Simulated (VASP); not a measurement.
Input of a VASP 6.6.1 run:

File INCAR:

```
  PREC = Accurate
  ENCUT = 520
  EDIFF = 1E-8
  ISMEAR = -1
  SIGMA = 0.15
  LREAL = False
  LASPH = True
  NELM = 60
  ALGO = Normal
  ISIF = 2
  LWAVE = False
  LCHARG = False
  GGA = CA
  NBANDS = 14
  IBRION = 8
  NSW = 1
```

KPOINTS

```
regular mesh
0
Gamma
  12 12 12
```

POSCAR

```
MgTl
1.0
    3.4629478715      0.0000000000      0.0000000000
    0.0000000000      3.4629478715      0.0000000000
    0.0000000000      0.0000000000      3.4629478715
Mg Tl
1 1
Direct
    0.0000000000      0.0000000000      0.0000000000
    0.5000000000      0.5000000000      0.5000000000
```

Potentials or basis: VASP PAW LDA potentials, release 64 (Mg, Tl_d).

Command:

```sh
$ cat potpaw_LDA.64/Mg/POTCAR potpaw_LDA.64/Tl_d/POTCAR > POTCAR
$ mpirun -np 1 vasp_std > vasp.out
```

Question: Predict the highest phonon frequency at Γ.

Answer: 181 cm⁻¹.

Phonon frequencies in cm⁻¹ (negative: imaginary):
```csv
q point,frequencies
"(0.000, 0.000, 0.000)",0 0 0 181 181 181
```

Caveat: the cell stands under pressure or tension, which shifts response properties.

Cost: the LDA phonon run behind this took 3.7 min (wall time) on one MPI rank of Intel Xeon Platinum 8124M (Skylake/Cascade Lake). The host was shared, so the time is rough.
